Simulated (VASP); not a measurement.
# CeO (Fm-3m) in VASP: further runs

Runs on CeO. Level: LDA+U. Tasks: single point.

Program: VASP 6.6.1. These are calculated values, not measurements. Logs are shortened: lines on timing, memory, paths and dates and some standing lists are left out, and cuts for length are marked.

### 1 The cell of the first run

Symmetry: Fm-3m, No. 225, cubic system. The conventional cell has a = 4.852 Å, b = 4.852 Å, c = 4.852 Å, α = 90.00°, β = 90.00°, γ = 90.00°. Within 3.2 Å of Ce (site symmetry m-3m) lie 6 O at 2.43 Å. O (site symmetry m-3m) has 6 Ce at 2.43 Å within 3.2 Å.

### 2 Single point, LDA+U, collinear spin

INCAR

```
SYSTEM = CeO
PREC = Accurate ; ENCUT = 600
EDIFF = 1E-6 ; ISMEAR = 0
SIGMA = 0.05 ; LREAL = .False.
LASPH = .True. ; NELM = 200
ALGO = Normal ; ISIF = 2
LWAVE = .False. ; LCHARG = .False.
ISPIN = 2 ; MAGMOM = 0.14 -0.01
LORBIT = 11 ; LMAXMIX = 6
LDAU = .True. ; LDAUTYPE = 2
LDAUL = 3 -1 ; LDAUU = 2 0
LDAUJ = 0 0 ; LDAUPRINT = 1
GGA = CA ; NBANDS = 20
GGA_COMPAT = .False.
```

KPOINTS

```
Automatic mesh
0
Gamma
  7 7 7
  0 0 0
```

POSCAR

```
CeO
1.0
    0.0000000000      2.4259607300      2.4259607300
    2.4259607300      0.0000000000      2.4259607300
    2.4259607300      2.4259607300      0.0000000000
Ce O
1 1
Direct
    0.5000000000      0.5000000000      0.5000000000
    0.0000000000      0.0000000000      0.0000000000
```

Potentials or basis: VASP PAW LDA potentials, release 64 (Ce, O).

The run is started by

```sh
$ cat potpaw_LDA.64/Ce/POTCAR potpaw_LDA.64/O/POTCAR > POTCAR
$ mpirun -np 1 vasp_std > vasp.out
```

OUTCAR:

```text
SYSTEM = CeO
   PREC = Accurate
   ENCUT = 600
   EDIFF = 1E-6
   ISMEAR = 0
   LREAL = .False.
   LASPH = .True.
   NELM = 200
   ISIF = 2
   ISPIN = 2
   LORBIT = 11
   GGA = CA

 ion  position               nearest neighbor table
   1  0.500  0.500  0.500-   2 2.43   2 2.43   2 2.43   2 2.43   2 2.43   2 2.43
   2  0.000  0.000  0.000-   1 2.43   1 2.43   1 2.43   1 2.43   1 2.43   1 2.43

  LATTYP: Found a face centered cubic cell.
 ALAT       =     4.8519214600

  Lattice vectors:

 A1 = (   0.0000000000,   2.4259607300,   2.4259607300)
 A2 = (   2.4259607300,   0.0000000000,   2.4259607300)
 A3 = (   2.4259607300,   2.4259607300,   0.0000000000)

Analysis of symmetry for initial positions (statically):
=====================================================================
 Subroutine PRICEL returns:
 Original cell was already a primitive cell.

 Routine SETGRP: Setting up the symmetry group for a
 face centered cubic supercell.

 Subroutine GETGRP returns: Found 48 space group operations
 (whereof 48 operations were pure point group operations)
 out of a pool of 48 trial point group operations.

The static configuration has the point symmetry O_h .

Analysis of symmetry for dynamics (positions and initial velocities):
=====================================================================
 Subroutine PRICEL returns:
 Original cell was already a primitive cell.

 Routine SETGRP: Setting up the symmetry group for a
 face centered cubic supercell.

 Subroutine GETGRP returns: Found 48 space group operations
 (whereof 48 operations were pure point group operations)
 out of a pool of 48 trial point group operations.

The dynamic configuration has the point symmetry O_h .

Analysis of structural, dynamic, and magnetic symmetry:
=====================================================================
 Subroutine PRICEL returns:
 Original cell was already a primitive cell.

 Routine SETGRP: Setting up the symmetry group for a
 face centered cubic supercell.

 Subroutine GETGRP returns: Found 48 space group operations
 (whereof 48 operations were pure point group operations)
 out of a pool of 48 trial point group operations.

The overall configuration has the point symmetry O_h .

 Subroutine INISYM returns: Found 48 space group operations
 (whereof 48 operations are pure point group operations),
 and found     1 'primitive' translations

----------------------------------------------------------------------------------------

                                     Primitive cell

  volume of cell :      28.5549

  direct lattice vectors                    reciprocal lattice vectors
     0.000000000  2.425960730  2.425960730    -0.206103913  0.206103913  0.206103913
     2.425960730  0.000000000  2.425960730     0.206103913 -0.206103913  0.206103913
     2.425960730  2.425960730  0.000000000     0.206103913  0.206103913 -0.206103913

  length of vectors
     3.430826566  3.430826566  3.430826566     0.356982449  0.356982449  0.356982449

  position of ions in fractional coordinates (direct lattice)
     0.500000000  0.500000000  0.500000000
     0.000000000  0.000000000  0.000000000

  ion indices of the primitive-cell ions
   primitive index   ion index
                 1           1
                 2           2

----------------------------------------------------------------------------------------

 KPOINTS: Automatic mesh

Automatic generation of k-mesh.
 Grid dimensions read from file:
 generate k-points for:    7    7    7

 Generating k-lattice:

  Cartesian coordinates                     Fractional coordinates (reciprocal lattice)
    -0.029443416  0.029443416  0.029443416     0.142857143  0.000000000  0.000000000
     0.029443416 -0.029443416  0.029443416     0.000000000  0.142857143  0.000000000
[... 68 lines left out ...]
   ISMEAR =     0;   SIGMA  =   0.05  broadening in eV -4-tet -1-fermi 0-gaus
   EFERMI_NEDOS =   21; number of points for ismear=-14 and -15
   IALGO  =     38    algorithm
   IMIX   =      4    mixing-type and parameters
     AMIX     =   0.40;   BMIX     =  1.00
     AMIX_MAG =   1.60;   BMIX_MAG =  1.00
  volume/ion in A,a.u.               =      14.28        96.35
  Fermi-wavevector in a.u.,A,eV,Ry     =   1.403692  2.652594 26.808265  1.970352
  Thomas-Fermi vector in A             =   2.526329
   LORBIT       =     11    0 simple, 1 ext, 2 COOP (PROOUT), +10 PAW based schemes
 LDA+U is selected, type is set to LDAUTYPE =  2
   angular momentum for each species LDAUL =     3   -1
   U (eV)           for each species LDAUU =   2.0  0.0
   J (eV)           for each species LDAUJ =   0.0  0.0
   GGA     = CA    functional components
   LHFCALC =     F    Hartree Fock is set to
   AEXX    =    0.0000 exact exchange contribution
   IVDW    =     0    specifies the selected vdW correction
   LEPSILON=     F    determine dielectric tensor
   LRPA    =     F    only Hartree local field effects (RPA)
 spin polarized calculation
 Gauss-broadening in eV      SIGMA  =   0.05
  energy-cutoff  :      600.00
  volume of cell :       28.55
 maximum number of plane-waves:       966
   NGX = 13   NGY = 13   NGZ = 13

 number of electron      18.0000001 magnetization       0.0026715

atom =   1  type =  1  l = 3

 onsite density matrix

spin component  1

  0.0645  0.0000  0.0265 -0.0000  0.0000 -0.0000  0.0000
  0.0000  0.1782 -0.0000  0.0000  0.0000 -0.0000 -0.0000
  0.0265 -0.0000  0.0508 -0.0000 -0.0000 -0.0000  0.0000
 -0.0000  0.0000 -0.0000  0.0850  0.0000  0.0000  0.0000
  0.0000  0.0000 -0.0000  0.0000  0.0508  0.0000 -0.0265
 -0.0000 -0.0000 -0.0000  0.0000  0.0000  0.0303 -0.0000
  0.0000 -0.0000  0.0000  0.0000 -0.0265 -0.0000  0.0645

spin component  2

  0.0645  0.0000  0.0265 -0.0000  0.0000 -0.0000  0.0000
  0.0000  0.1784 -0.0000  0.0000  0.0000 -0.0000 -0.0000
  0.0265 -0.0000  0.0508 -0.0000 -0.0000 -0.0000  0.0000
 -0.0000  0.0000 -0.0000  0.0851  0.0000  0.0000  0.0000
  0.0000  0.0000 -0.0000  0.0000  0.0508  0.0000 -0.0265
 -0.0000 -0.0000 -0.0000  0.0000  0.0000  0.0303 -0.0000
  0.0000 -0.0000  0.0000  0.0000 -0.0265 -0.0000  0.0645

 occupancies and eigenvectors

  o =  0.0303  v = -0.6123  0.0000  0.7905  0.0000  0.0103  0.0027  0.0079  0.0000  0.0000  0.0000  0.0000  0.0000  0.0000  0.0000      0.0000  0.0000  0.0000  0.0000  0.0000  0.0000  0.0000  0.0000  0.0000  0.0000  0.0000  0.0000  0.0000  0.0000
  o =  0.0303  v = -0.0079  0.0000  0.0103  0.0000 -0.7905 -0.0002 -0.6123  0.0000  0.0000  0.0000  0.0000  0.0000  0.0000  0.0000      0.0000  0.0000  0.0000  0.0000  0.0000  0.0000  0.0000  0.0000  0.0000  0.0000  0.0000  0.0000  0.0000  0.0000
  o =  0.0303  v = -0.0016 -0.0000  0.0021  0.0000  0.0002 -1.0000  0.0002  0.0000  0.0000  0.0000  0.0000  0.0000  0.0000  0.0000      0.0000  0.0000  0.0000  0.0000  0.0000  0.0000  0.0000  0.0000  0.0000  0.0000  0.0000  0.0000  0.0000  0.0000
  o =  0.0303  v =  0.0000  0.0000  0.0000  0.0000  0.0000  0.0000  0.0000 -0.6123  0.0000  0.7905  0.0000  0.0103  0.0023  0.0079      0.0000  0.0000  0.0000  0.0000  0.0000  0.0000  0.0000  0.0000  0.0000  0.0000  0.0000  0.0000  0.0000  0.0000
  o =  0.0303  v =  0.0000  0.0000  0.0000  0.0000  0.0000  0.0000  0.0000 -0.0079  0.0000  0.0103  0.0000 -0.7905 -0.0003 -0.6123      0.0000  0.0000  0.0000  0.0000  0.0000  0.0000  0.0000  0.0000  0.0000  0.0000  0.0000  0.0000  0.0000  0.0000
  o =  0.0303  v =  0.0000  0.0000  0.0000  0.0000  0.0000  0.0000  0.0000  0.0014  0.0000 -0.0019 -0.0000 -0.0003  1.0000 -0.0002      0.0000  0.0000  0.0000  0.0000  0.0000  0.0000  0.0000  0.0000  0.0000  0.0000  0.0000  0.0000  0.0000  0.0000
  o =  0.0850  v = -0.0013  0.0000 -0.0010 -1.0000 -0.0010 -0.0000  0.0013  0.0000  0.0000  0.0000  0.0000  0.0000  0.0000  0.0000      0.0000  0.0000  0.0000  0.0000  0.0000  0.0000  0.0000  0.0000  0.0000  0.0000  0.0000  0.0000  0.0000  0.0000
  o =  0.0850  v =  0.0256 -0.0000  0.0198 -0.0017  0.6121  0.0000 -0.7902  0.0000  0.0000  0.0000  0.0000  0.0000  0.0000  0.0000      0.0000  0.0000  0.0000  0.0000  0.0000  0.0000  0.0000  0.0000  0.0000  0.0000  0.0000  0.0000  0.0000  0.0000
  o =  0.0850  v = -0.7902  0.0000 -0.6121  0.0015  0.0198  0.0000 -0.0256  0.0000  0.0000  0.0000  0.0000  0.0000  0.0000  0.0000      0.0000  0.0000  0.0000  0.0000  0.0000  0.0000  0.0000  0.0000  0.0000  0.0000  0.0000  0.0000  0.0000  0.0000
  o =  0.0851  v =  0.0000  0.0000  0.0000  0.0000  0.0000  0.0000  0.0000 -0.0014  0.0000 -0.0011 -1.0000 -0.0012 -0.0000  0.0016      0.0000  0.0000  0.0000  0.0000  0.0000  0.0000  0.0000  0.0000  0.0000  0.0000  0.0000  0.0000  0.0000  0.0000
  o =  0.0851  v =  0.0000  0.0000  0.0000  0.0000  0.0000  0.0000  0.0000  0.0256 -0.0000  0.0198 -0.0020  0.6120  0.0000 -0.7902      0.0000  0.0000  0.0000  0.0000  0.0000  0.0000  0.0000  0.0000  0.0000  0.0000  0.0000  0.0000  0.0000  0.0000
  o =  0.0851  v =  0.0000  0.0000  0.0000  0.0000  0.0000  0.0000  0.0000  0.7902 -0.0000  0.6121 -0.0017 -0.0198 -0.0000  0.0256      0.0000  0.0000  0.0000  0.0000  0.0000  0.0000  0.0000  0.0000  0.0000  0.0000  0.0000  0.0000  0.0000  0.0000
  o =  0.1782  v =  0.0000  1.0000 -0.0000  0.0000  0.0000 -0.0000 -0.0000  0.0000  0.0000  0.0000  0.0000  0.0000  0.0000  0.0000      0.0000  0.0000  0.0000  0.0000  0.0000  0.0000  0.0000  0.0000  0.0000  0.0000  0.0000  0.0000  0.0000  0.0000
  o =  0.1784  v =  0.0000  0.0000  0.0000  0.0000  0.0000  0.0000  0.0000  0.0000  1.0000 -0.0000  0.0000  0.0000 -0.0000 -0.0000      0.0000  0.0000  0.0000  0.0000  0.0000  0.0000  0.0000  0.0000  0.0000  0.0000  0.0000  0.0000  0.0000  0.0000

 number of electron      18.0000001 magnetization      -0.0002277

 Free energy of the ion-electron system (eV)
  ---------------------------------------------------
  ext. energy  EPLUGINS =         0.00000000
  ---------------------------------------------------
  free energy    TOTEN  =       -17.62065658 eV

  energy without entropy =      -17.61720009  energy(sigma->0) =      -17.61892833

 E-fermi :  10.8257     XC(G=0): -12.5742

 val. band max:       10.8042897186   @ k =  -0.2857   0.4286   0.1429
 cond. band min:      10.8456460257   @ k =  -0.4286   0.1429   0.0000
 fundamental gap:      0.0413563070
 Fermi energy:        10.8256586733

 spin component 1

 k-point     1 :       0.0000    0.0000    0.0000
  band No.  band energies     occupation
      1     -24.5051      1.00000
      2      -8.5961      1.00000
      3      -6.0408      1.00000
      4      -6.0408      1.00000
      5      -6.0408      1.00000
      6       5.7292      1.00000
[... 436 lines left out ...]
      6       4.4475      1.00000
[... 12 lines left out ...]
     19      17.8359      0.00000
     20      18.7974      0.00000
 Fermi energy:        10.8256586733

 spin component 2

 k-point     1 :       0.0000    0.0000    0.0000
  band No.  band energies     occupation
      1     -24.5052      1.00000
      2      -8.5961      1.00000
      3      -6.0409      1.00000
      4      -6.0409      1.00000
      5      -6.0409      1.00000
      6       5.7292      1.00000
[... 449 lines left out ...]
     19      17.8359      0.00000
     20      18.7974      0.00000

------------------------ aborting loop because EDIFF is reached ----------------------------------------

  FORCE on cell =-STRESS in cart. coord.  units (eV):
  Direction    XX          YY          ZZ          XY          YZ          ZX
  --------------------------------------------------------------------------------------
  -------------------------------------------------------------------------------------
  Total        0.9014000      0.9014000      0.9014000     -0.0000000      0.0000000      0.0000000
  in kB       50.5762771     50.5762771     50.5762771     -0.0000000      0.0000000      0.0000000
  external PRESSURE =      50.5762771 kB  Pullay stress =       0.0000000 kB

 VOLUME and BASIS-vectors are now :
 -----------------------------------------------------------------------------
  energy-cutoff  :      600.00
  volume of cell :       28.55
      direct lattice vectors                 reciprocal lattice vectors
     0.000000000  2.425960730  2.425960730    -0.206103913  0.206103913  0.206103913
     2.425960730  0.000000000  2.425960730     0.206103913 -0.206103913  0.206103913
     2.425960730  2.425960730  0.000000000     0.206103913  0.206103913 -0.206103913

 POSITION                                       TOTAL-FORCE (eV/Angst)
 -----------------------------------------------------------------------------------
      2.42596      2.42596      2.42596        -0.000000      0.000000     -0.000000
      0.00000      0.00000      0.00000         0.000000     -0.000000      0.000000
 -----------------------------------------------------------------------------------
    total drift:                                0.000000      0.000000      0.000000

  FREE ENERGIE OF THE ION-ELECTRON SYSTEM (eV)
  ---------------------------------------------------
  free  energy   TOTEN  =       -17.6206565789 eV

  energy  without entropy=      -17.6172000862  energy(sigma->0) =      -17.61892833

 total charge

# of ion       s       p       d       f       tot
--------------------------------------------------
    1        2.019   5.730   1.112   1.038   9.899
    2        1.556   3.444   0.000   0.000   5.000
--------------------------------------------------
tot          3.575   9.174   1.112   1.038  14.899

 magnetization (x)

# of ion       s       p       d       f       tot
--------------------------------------------------
    1       -0.000   0.000   0.000  -0.000  -0.000
    2       -0.000  -0.000   0.000   0.000  -0.000
--------------------------------------------------
tot         -0.000  -0.000   0.000  -0.000  -0.000
```

Run time: 40 s. Hardware: 1 thread of Intel Xeon (Emerald Rapids), shared host; peak memory 0.18 GiB.

What came out:

```
Free energy                                           : -17.6207 eV
Pressure                                              : 5.1 GPa
Band gap on the k mesh                                : zero (filled and empty bands overlap)
Net moment                                            : 0.00 μB per cell
Valence electrons inside the program's atomic spheres : Ce 9.90; O 5.00
```

Eigenvalues of the final occupation matrices:
| site | spin | trace | eigenvalues |
| --- | --- | --- | --- |
| site 1 f | 1 | 0.52 | 0.03 0.03 0.03 0.09 0.09 0.09 0.18 |
| site 1 f | 2 | 0.52 | 0.03 0.03 0.03 0.09 0.09 0.09 0.18 |

Caveat: the magnetic or orbital state may not be the lowest; the cell stands under pressure; spin-orbit coupling is left out, which moves the levels of the heavy elements.

### 3 Single point, LDA+U, collinear spin, ferromagnetic start

INCAR

```
SYSTEM = CeO
  PREC = Accurate
  ENCUT = 600
  EDIFF = 1E-6
  ISMEAR = 0
  SIGMA = 0.05
  LREAL = .False.
  LASPH = .True.
  NELM = 200
  ALGO = Normal
  ISIF = 2
  LWAVE = .False.
  LCHARG = .False.
  ISPIN = 2
  MAGMOM = 0.97 0
  LORBIT = 11
  NUPDOWN = 1.1
  LMAXMIX = 6
  LDAU = .True.
  LDAUTYPE = 2
  LDAUL = 3 -1
  LDAUU = 2 0
  LDAUJ = 0 0
  LDAUPRINT = 1
  NBANDS = 20
  GGA_COMPAT = .False.
```

KPOINTS

```
regular mesh
0
Gamma
  7 7 7
  0 0 0
```

POSCAR is that of step 2.

Potentials or basis: VASP PAW LDA potentials, release 64 (Ce, O).

The run is started by

```sh
$ cat potpaw_LDA.64/Ce/POTCAR potpaw_LDA.64/O/POTCAR > POTCAR
$ mpirun -np 1 vasp_std > vasp.out
```

OUTCAR:

```text
SYSTEM = CeO
   PREC = Accurate
   ENCUT = 600
   EDIFF = 1E-6
   ISMEAR = 0
   LREAL = .False.
   LASPH = .True.
   NELM = 200
   ISIF = 2
   ISPIN = 2
   LORBIT = 11
   NUPDOWN = 1.1

 ion  position               nearest neighbor table
   1  0.500  0.500  0.500-   2 2.43   2 2.43   2 2.43   2 2.43   2 2.43   2 2.43
   2  0.000  0.000  0.000-   1 2.43   1 2.43   1 2.43   1 2.43   1 2.43   1 2.43

  LATTYP: Found a face centered cubic cell.
 ALAT       =     4.8519214600

  Lattice vectors:

 A1 = (   0.0000000000,   2.4259607300,   2.4259607300)
 A2 = (   2.4259607300,   0.0000000000,   2.4259607300)
 A3 = (   2.4259607300,   2.4259607300,   0.0000000000)

Analysis of symmetry for initial positions (statically):
=====================================================================
 Subroutine PRICEL returns:
 Original cell was already a primitive cell.
[... 700 lines left out ...]
      3      -5.6787      1.00000
      4      -5.6787      1.00000
      5      -5.6787      1.00000
      6       5.8396      1.00000
[... 449 lines left out ...]
     19      18.1093      0.00000
     20      19.0362      0.00000

------------------------ aborting loop because EDIFF is reached ----------------------------------------

  FORCE on cell =-STRESS in cart. coord.  units (eV):
  Direction    XX          YY          ZZ          XY          YZ          ZX
  --------------------------------------------------------------------------------------
  -------------------------------------------------------------------------------------
  Total        1.6448906      1.6448906      1.6448906     -0.0000000      0.0000000      0.0000000
  in kB       92.2924805     92.2924805     92.2924805     -0.0000000      0.0000000      0.0000000
  external PRESSURE =      92.2924805 kB  Pullay stress =       0.0000000 kB

 VOLUME and BASIS-vectors are now :
 -----------------------------------------------------------------------------
  energy-cutoff  :      600.00
  volume of cell :       28.55
      direct lattice vectors                 reciprocal lattice vectors
     0.000000000  2.425960730  2.425960730    -0.206103913  0.206103913  0.206103913
     2.425960730  0.000000000  2.425960730     0.206103913 -0.206103913  0.206103913
     2.425960730  2.425960730  0.000000000     0.206103913  0.206103913 -0.206103913

 POSITION                                       TOTAL-FORCE (eV/Angst)
 -----------------------------------------------------------------------------------
      2.42596      2.42596      2.42596         0.000000      0.000000     -0.000000
      0.00000      0.00000      0.00000         0.000000      0.000000      0.000000
 -----------------------------------------------------------------------------------
    total drift:                                0.000000      0.000000      0.000000

  FREE ENERGIE OF THE ION-ELECTRON SYSTEM (eV)
  ---------------------------------------------------
  free  energy   TOTEN  =       -17.4011689369 eV

  energy  without entropy=      -17.3962310708  energy(sigma->0) =      -17.39870000

 total charge

# of ion       s       p       d       f       tot
--------------------------------------------------
    1        2.027   5.729   1.077   1.101   9.934
    2        1.556   3.450   0.000   0.000   5.006
--------------------------------------------------
tot          3.584   9.178   1.077   1.101  14.940

 magnetization (x)

# of ion       s       p       d       f       tot
--------------------------------------------------
    1        0.000   0.009   0.143   0.775   0.927
    2       -0.001  -0.017   0.000   0.000  -0.019
--------------------------------------------------
tot         -0.001  -0.009   0.143   0.775   0.908
```

Wall time 47 s (1 thread of Intel Xeon 8481C, shared host); peak memory 0.18 GiB.

What came out:

```yaml
Free_energy: -17.4012 eV
Pressure: 9.2 GPa
Net_moment: 1.10 μB per cell
Site_moments: Ce +0.93; O -0.02 μB
Valence_electrons_inside_the_program's_atomic_spheres: Ce 9.93; O 5.01
```

Eigenvalues of the final occupation matrices:
```csv
site,spin,trace,eigenvalues
site 1 f,1,0.94,0.08 0.08 0.08 0.17 0.17 0.17 0.19
site 1 f,2,0.17,0.01 0.01 0.01 0.03 0.03 0.03 0.03
```

Caveat: the magnetic or orbital state may not be the lowest; the cell stands under pressure; spin-orbit coupling is left out, which moves the levels of the heavy elements; the total moment is fixed, so each spin has its own Fermi level and the state may be an excited one. The state reached can hang on the start; a lower one may exist.

[end of part 1 of 2]

The gap in the log of VASP goes by the Fermi energy; the results here count the filled bands.